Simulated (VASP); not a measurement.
# TaV: single point with PBE

TaV:

```
Ta V
1.0
     1.44005   -2.06841    0.00000
     1.44005    2.06841    0.00000
     0.00000    0.00000    3.89108
Ta V
1 1
Cartesian
  0.0000 0.0000 0.0000
  1.4401 0.0000 1.9455
```

| Quantity | Value |
| --- | --- |
| Program | VASP 6.6.1 |
| Task | single point |
| Functional | PBE |
| Potentials or basis | VASP PAW PBE potentials, release 64 (Ta_pv, V_sv) |
| Cutoff | 500 eV |
| k mesh | 12 × 12 × 8 |
| Occupations | fermi-dirac, width 0.08 eV |
| Spin | collinear spin, ferromagnetic start |
| Starting moments | [0.0, 2.0] μB |

| Quantity | Value |
| --- | --- |
| Pressure | 110.5 GPa |
| Band gap on the k mesh | zero (filled and empty bands overlap) |
| Net moment | 0.00 μB per cell |
| Valence electrons inside the program's atomic spheres | Ta 9.83; V 12.23 |

Stress tensor (GPa, compression positive):
```
111.48   0.00   0.00
  0.00 112.17   0.00
  0.00   0.00 107.88
```

Levels at points of the mesh, in eV from the Fermi level:
Spin up:
| k point | band 10 | band 11 | band 12 | band 13 | band 14 | band 15 |
| --- | --- | --- | --- | --- | --- | --- |
| (0.00, 0.00, 0.00) | -2.51 | -0.27 | 0.34 | 0.84 | 2.64 | 3.08 |
| (0.50, 0.00, 0.00) | -2.48 | -1.13 | -1.00 | 0.07 | 2.17 | 3.31 |
| (0.50, 0.50, 0.00) | -4.58 | -2.64 | 2.70 | 3.99 | 4.38 | 5.19 |
| (0.00, 0.00, 0.50) | -1.38 | -0.73 | 0.21 | 0.27 | 2.04 | 2.10 |
| (0.50, 0.00, 0.50) | -2.46 | -1.99 | 2.59 | 3.00 | 3.06 | 4.31 |
| (0.50, 0.50, 0.50) | -2.67 | -1.76 | 0.69 | 1.35 | 1.45 | 3.42 |
Spin down:
```
           k point  band 8  band 9  band 10  band 11  band 12  band 13  band 14  band 15  band 16  band 17
(0.00, 0.00, 0.00)   -8.18   -5.42    -2.51    -0.27     0.34     0.84     2.64     3.08     4.24     5.42
(0.50, 0.00, 0.00)   -4.45   -2.49    -2.48    -1.13    -1.00     0.07     2.17     3.32     5.12     7.17
(0.50, 0.50, 0.00)   -6.31   -5.46    -4.58    -2.64     2.70     3.99     4.38     5.19     7.05     7.65
(0.00, 0.00, 0.50)   -6.29   -4.17    -1.38    -0.73     0.21     0.27     2.04     2.10     2.44     4.30
(0.50, 0.00, 0.50)   -5.45   -5.41    -2.46    -1.99     2.60     3.00     3.06     4.31     5.13     6.67
(0.50, 0.50, 0.50)   -5.06   -3.63    -2.67    -1.75     0.70     1.35     1.45     3.42     4.43    10.93
```

Run time: 3.8 min on 1 thread of Intel Xeon 8259CL, with other jobs on the host, peak memory 0.27 GiB.

Caveat: the cell stands under pressure; the moments typed at the start vanished in this run; spin-orbit coupling is left out, which moves the levels of the heavy elements.
